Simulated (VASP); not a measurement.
# Cd (I4/mmm) in VASP: notebook

Cd is run at these levels: PBE; tasks: single point.

All numbers are computed with VASP 6.6.1; they aren't measurements. Logs are shortened: lines on timing, memory, paths and dates and some standing lists are left out, and cuts for length are marked.

### 1 The cell of the first run

Symmetry: I4/mmm, No. 139, tetragonal system. Conventional cell: a = 3.079 Å, b = 3.079 Å, c = 4.704 Å, α = 90.00°, β = 90.00°, γ = 90.00°. Cd (site symmetry 4/mmm) has 12 Cd at 3.08 to 3.20 Å within 4.1 Å.

### 2 Single point, PBE (22.30 Å³/atom)

INCAR reads:

```
SYSTEM = Cd
PREC = Accurate ; ENCUT = 520
EDIFF = 1E-6 ; ISMEAR = 0
SIGMA = 0.15 ; LREAL = .FALSE.
LASPH = .TRUE. ; NELM = 100
ALGO = Fast ; ISIF = 2
LWAVE = .FALSE. ; LCHARG = .TRUE.
GGA = PE ; LELF = .TRUE.
LVHAR = .TRUE. ; NBANDS = 12
```

KPOINTS reads:

```
Automatic mesh
0
G
  18 18 18
  0 0 0
```

POSCAR reads:

```
Cd
1.0
    0.0000000000      2.1771617082      2.3519877934
    2.1771617082      0.0000000000      2.3519877934
    2.1771617082      2.1771617082      0.0000000000
Cd
1
Direct
    0.0000000000      0.0000000000      0.0000000000
```

Potentials or basis: VASP PAW PBE potentials, release 64 (Cd).

Started as:

```
$ cat potpaw_PBE.64/Cd/POTCAR > POTCAR
$ mpirun -np 1 vasp_std > vasp.out
```

OUTCAR:

```text
SYSTEM = Cd
   PREC = Accurate
   ENCUT = 520
   EDIFF = 1E-6
   ISMEAR = 0
   LREAL = .FALSE.
   LASPH = .TRUE.
   NELM = 100
   ISIF = 2
   GGA = PE

 ion  position               nearest neighbor table
   1  0.000  0.000  0.000-

  LATTYP: Found a body centered tetragonal cell.
 ALAT       =     3.0789716152
 C/A-ratio  =     1.5277749115

  Lattice vectors:

 A1 = (  -2.1771617082,   0.0000000000,   2.3519877934)
 A2 = (   2.1771617082,   0.0000000000,   2.3519877934)
 A3 = (   0.0000000000,   2.1771617082,  -2.3519877934)

Analysis of symmetry for initial positions (statically):
=====================================================================
 Subroutine PRICEL returns:
 Original cell was already a primitive cell.

 Routine SETGRP: Setting up the symmetry group for a
 body centered tetragonal supercell.

 Subroutine GETGRP returns: Found 16 space group operations
 (whereof 16 operations were pure point group operations)
 out of a pool of 16 trial point group operations.

The static configuration has the point symmetry D_4h.

Analysis of symmetry for dynamics (positions and initial velocities):
=====================================================================
 Subroutine PRICEL returns:
 Original cell was already a primitive cell.

 Routine SETGRP: Setting up the symmetry group for a
 body centered tetragonal supercell.

 Subroutine GETGRP returns: Found 16 space group operations
 (whereof 16 operations were pure point group operations)
 out of a pool of 16 trial point group operations.

The dynamic configuration has the point symmetry D_4h.

 Subroutine INISYM returns: Found 16 space group operations
 (whereof 16 operations are pure point group operations),
 and found     1 'primitive' translations

----------------------------------------------------------------------------------------

                                     Primitive cell

  volume of cell :      22.2970

  direct lattice vectors                    reciprocal lattice vectors
     0.000000000  2.177161708  2.351987793    -0.229656804  0.229656804  0.212586137
     2.177161708  0.000000000  2.351987793     0.229656804 -0.229656804  0.212586137
     2.177161708  2.177161708  0.000000000     0.229656804  0.229656804 -0.212586137

  length of vectors
     3.204977330  3.204977330  3.078971615     0.388171819  0.388171819  0.388171819

  position of ions in fractional coordinates (direct lattice)
     0.000000000  0.000000000  0.000000000

[... 83 lines left out ...]
   POTIM  = 0.5000    time-step for ionic-motion
   TEBEG  =    0.0;   TEEND  =   0.0 temperature during run
   PSTRESS=    0.0 pullay stress
   NELECT =      12.0000    total number of electrons
   NUPDOWN=      -1.0000    fix difference up-down
   EMIN   =  10.00;   EMAX   =-10.00  energy-range for DOS
   EFERMI =   0.00;   METHOD = LEGACY
   ISMEAR =     0;   SIGMA  =   0.15  broadening in eV -4-tet -1-fermi 0-gaus
   EFERMI_NEDOS =   21; number of points for ismear=-14 and -15
   IALGO  =     68    algorithm
   IMIX   =      4    mixing-type and parameters
     AMIX     =   0.40;   BMIX     =  1.00
     AMIX_MAG =   1.60;   BMIX_MAG =  1.00
  volume/ion in A,a.u.               =      22.30       150.47
  Fermi-wavevector in a.u.,A,eV,Ry     =   1.331639  2.516432 24.126692  1.773262
  Thomas-Fermi vector in A             =   2.460635
   LORBIT       =      0    0 simple, 1 ext, 2 COOP (PROOUT), +10 PAW based schemes
   GGA     = PE    functional components
   LHFCALC =     F    Hartree Fock is set to
   AEXX    =    0.0000 exact exchange contribution
   IVDW    =     0    specifies the selected vdW correction
   LEPSILON=     F    determine dielectric tensor
   LRPA    =     F    only Hartree local field effects (RPA)
 non-spin polarized calculation
 RMM-DIIS sequential band-by-band and
 Gauss-broadening in eV      SIGMA  =   0.15
  energy-cutoff  :      520.00
  volume of cell :       22.30
 maximum number of plane-waves:       636
   NGX = 11   NGY = 11   NGZ = 11

 number of electron      11.9999996 magnetization

 Free energy of the ion-electron system (eV)
  ---------------------------------------------------
  ext. energy  EPLUGINS =         0.00000000
  ---------------------------------------------------
  free energy    TOTEN  =        -0.72850987 eV

  energy without entropy =       -0.72396612  energy(sigma->0) =       -0.72623800

 E-fermi :   2.6846     XC(G=0): -10.8740

 val. band max:        2.6799954171   @ k =  -0.3889   0.2778   0.0000
 cond. band min:       2.6902343917   @ k =  -0.3333   0.2778   0.2222
 fundamental gap:      0.0102389745
 Fermi energy:         2.6846393949

 k-point     1 :       0.0000    0.0000    0.0000
  band No.  band energies     occupation
      1      -6.5659      2.00000
      2      -6.3083      2.00000
      3      -6.3083      2.00000
      4      -6.0925      2.00000
      5      -5.9409      2.00000
      6      -5.8578      2.00000
      7      16.5833      0.00000
      8      17.4383      0.00000
      9      17.4383      0.00000
     10      17.5603      0.00000
     11      20.7442      0.00000
     12      20.7478      0.00000
[... 331 lines left out ...]
 k-point    24 :      -0.2222    0.0556    0.0000
  band No.  band energies     occupation
      1      -6.5920      2.00000
      2      -6.4039      2.00000
      3      -6.1901      2.00000
      4      -5.9262      2.00000
      5      -5.9136      2.00000
      6      -4.2178      2.00000
      7       9.1336      0.00000
      8      13.6287      0.00000
      9      17.4632      0.00000
     10      17.5860      0.00000
     11      20.4021      0.00000
     12      20.6046      0.00000

 [... further k-points ...]

------------------------ aborting loop because EDIFF is reached ----------------------------------------

  FORCE on cell =-STRESS in cart. coord.  units (eV):
  Direction    XX          YY          ZZ          XY          YZ          ZX
  --------------------------------------------------------------------------------------
  -------------------------------------------------------------------------------------
  Total        0.3691282      0.3691282     -0.0720369      0.0000000      0.0000000      0.0000000
  in kB       26.5241421     26.5241421     -5.1762991      0.0000000      0.0000000      0.0000000
  external PRESSURE =      15.9573284 kB  Pullay stress =       0.0000000 kB

 VOLUME and BASIS-vectors are now :
 -----------------------------------------------------------------------------
  energy-cutoff  :      520.00
  volume of cell :       22.30
      direct lattice vectors                 reciprocal lattice vectors
     0.000000000  2.177161708  2.351987793    -0.229656804  0.229656804  0.212586137
     2.177161708  0.000000000  2.351987793     0.229656804 -0.229656804  0.212586137
     2.177161708  2.177161708  0.000000000     0.229656804  0.229656804 -0.212586137

 POSITION                                       TOTAL-FORCE (eV/Angst)
 -----------------------------------------------------------------------------------
      0.00000      0.00000      0.00000         0.000000     -0.000000      0.000000
 -----------------------------------------------------------------------------------
    total drift:                               -0.000000      0.000000     -0.000000

  FREE ENERGIE OF THE ION-ELECTRON SYSTEM (eV)
  ---------------------------------------------------
  free  energy   TOTEN  =        -0.7285098733 eV

  energy  without entropy=       -0.7239661181  energy(sigma->0) =       -0.72623800
```

Wall time 1.8 min (1 thread of AMD EPYC 7R13, shared host); peak memory 0.24 GiB.

Results:

```yaml
Free_energy: -0.7285 eV
Pressure: 1.6 GPa
Band_gap_on_the_k_mesh: zero (bands 6 and 7 overlap by 3.07 eV)
```

Stress tensor (GPa, compression positive):
```
 2.65  0.00  0.00
 0.00  2.65  0.00
 0.00  0.00 -0.52
```

Levels at points of the mesh, in eV from the Fermi level:
```csv
k point,band 3,band 4,band 5,band 6,band 7,band 8,band 9,band 10
"(0.00, 0.00, 0.00)",-8.99,-8.78,-8.63,-8.54,13.90,14.75,14.75,14.88
"(0.50, 0.00, 0.00)",-8.98,-8.34,-8.25,-2.22,-1.33,11.01,13.27,13.52
"(0.50, 0.50, 0.00)",-8.31,-8.22,-8.22,-1.36,0.27,7.56,7.56,11.66
"(0.50, 0.00, 0.50)",-8.32,-8.29,-8.11,-0.40,1.86,6.21,6.52,10.53
```

### 3 Single point, PBE (22.91 Å³/atom)

This run uses another cell than the first one, of 22.91 Å³/atom.

INCAR reads:

```
SYSTEM = Cd
PREC     = Accurate       ! precision mode
ENCUT    = 520            ! plane-wave cutoff, eV
EDIFF    = 1E-7           ! SCF threshold, eV
ISMEAR   = 0              ! smearing method
SIGMA    = 0.15           ! smearing width, eV
LREAL    = .False.        ! projectors in reciprocal space
LASPH    = .True.         ! aspherical terms in the spheres
NELM     = 80             ! most SCF steps
ALGO     = Fast           ! electronic algorithm
ISIF     = 2              ! what is computed and relaxed
LWAVE    = .False.        ! write WAVECAR
LCHARG   = .False.        ! write CHGCAR
GGA      = PE             ! functional
NBANDS   = 12             ! bands
```

KPOINTS reads:

```
Automatic mesh
0
Gamma
  18 18 18
  0 0 0
```

POSCAR reads:

```
Cd
1.0
    0.0000000000      2.1968582084      2.3732659225
    2.1968582084      0.0000000000      2.3732659225
    2.1968582084      2.1968582084      0.0000000000
Cd
1
Direct
    0.0000000000      0.0000000000      0.0000000000
```

Potentials or basis: VASP PAW PBE potentials, release 64 (Cd).

Started as:

```
$ cat potpaw_PBE.64/Cd/POTCAR > POTCAR
$ mpirun -np 1 vasp_std > vasp.out
```

OUTCAR:

```text
SYSTEM = Cd
   PREC = Accurate
   ENCUT = 520
   EDIFF = 1E-7
   ISMEAR = 0
   LREAL = .False.
   LASPH = .True.
   NELM = 80
   ISIF = 2
   GGA = PE

 ion  position               nearest neighbor table
   1  0.000  0.000  0.000-

  LATTYP: Found a body centered tetragonal cell.
 ALAT       =     3.1068266729
 C/A-ratio  =     1.5277749114

  Lattice vectors:

 A1 = (  -2.1968582084,   0.0000000000,   2.3732659225)
 A2 = (   2.1968582084,   0.0000000000,   2.3732659225)
 A3 = (   0.0000000000,   2.1968582084,  -2.3732659225)

Analysis of symmetry for initial positions (statically):
=====================================================================
 Subroutine PRICEL returns:
 Original cell was already a primitive cell.

 Routine SETGRP: Setting up the symmetry group for a
 body centered tetragonal supercell.

 Subroutine GETGRP returns: Found 16 space group operations
 (whereof 16 operations were pure point group operations)
 out of a pool of 16 trial point group operations.

The static configuration has the point symmetry D_4h.

Analysis of symmetry for dynamics (positions and initial velocities):
[... 169 lines left out ...]
      3      -6.4328      2.00000
      4      -6.2283      2.00000
      5      -6.0084      2.00000
      6      -5.9367      2.00000
      7      16.2950      0.00000
      8      16.9725      0.00000
      9      16.9725      0.00000
     10      17.1172      0.00000
     11      20.2584      0.00000
     12      20.2585      0.00000
[... 331 lines left out ...]
 k-point    24 :      -0.2222    0.0556    0.0000
  band No.  band energies     occupation
      1      -6.6931      2.00000
      2      -6.5230      2.00000
      3      -6.3211      2.00000
      4      -6.0722      2.00000
      5      -6.0584      2.00000
      6      -4.2590      2.00000
      7       8.8203      0.00000
      8      13.2465      0.00000
      9      17.0895      0.00000
     10      17.1086      0.00000
     11      19.9735      0.00000
     12      20.1290      0.00000

 [... further k-points ...]

------------------------ aborting loop because EDIFF is reached ----------------------------------------

  FORCE on cell =-STRESS in cart. coord.  units (eV):
  Direction    XX          YY          ZZ          XY          YZ          ZX
  --------------------------------------------------------------------------------------
  -------------------------------------------------------------------------------------
  Total        0.1801190      0.1801190     -0.2332672      0.0000000      0.0000000     -0.0000000
  in kB       12.5976504     12.5976504    -16.3148743      0.0000000      0.0000000     -0.0000000
  external PRESSURE =       2.9601422 kB  Pullay stress =       0.0000000 kB

 VOLUME and BASIS-vectors are now :
 -----------------------------------------------------------------------------
  energy-cutoff  :      520.00
  volume of cell :       22.91
      direct lattice vectors                 reciprocal lattice vectors
     0.000000000  2.196858208  2.373265922    -0.227597757  0.227597757  0.210680141
     2.196858208  0.000000000  2.373265922     0.227597757 -0.227597757  0.210680141
     2.196858208  2.196858208  0.000000000     0.227597757  0.227597757 -0.210680141

 POSITION                                       TOTAL-FORCE (eV/Angst)
 -----------------------------------------------------------------------------------
      0.00000      0.00000      0.00000        -0.000000     -0.000000      0.000000
 -----------------------------------------------------------------------------------
    total drift:                               -0.000000      0.000000     -0.000000

  FREE ENERGIE OF THE ION-ELECTRON SYSTEM (eV)
  ---------------------------------------------------
  free  energy   TOTEN  =        -0.7319530883 eV

  energy  without entropy=       -0.7273576493  energy(sigma->0) =       -0.72965537
```

Run time: 30 s. Hardware: 1 thread of Intel Xeon 6975P-C (Granite Rapids), shared host; peak memory 0.23 GiB.

What came out:

```
Free energy            : -0.7320 eV
Pressure               : 0.3 GPa
Band gap on the k mesh : zero (bands 6 and 7 overlap by 3.01 eV)
```

Stress tensor (GPa, compression positive):
```
 1.26  0.00  0.00
 0.00  1.26  0.00
 0.00  0.00 -1.63
```

The gap in the log of VASP goes by the Fermi energy; the results here count the filled bands.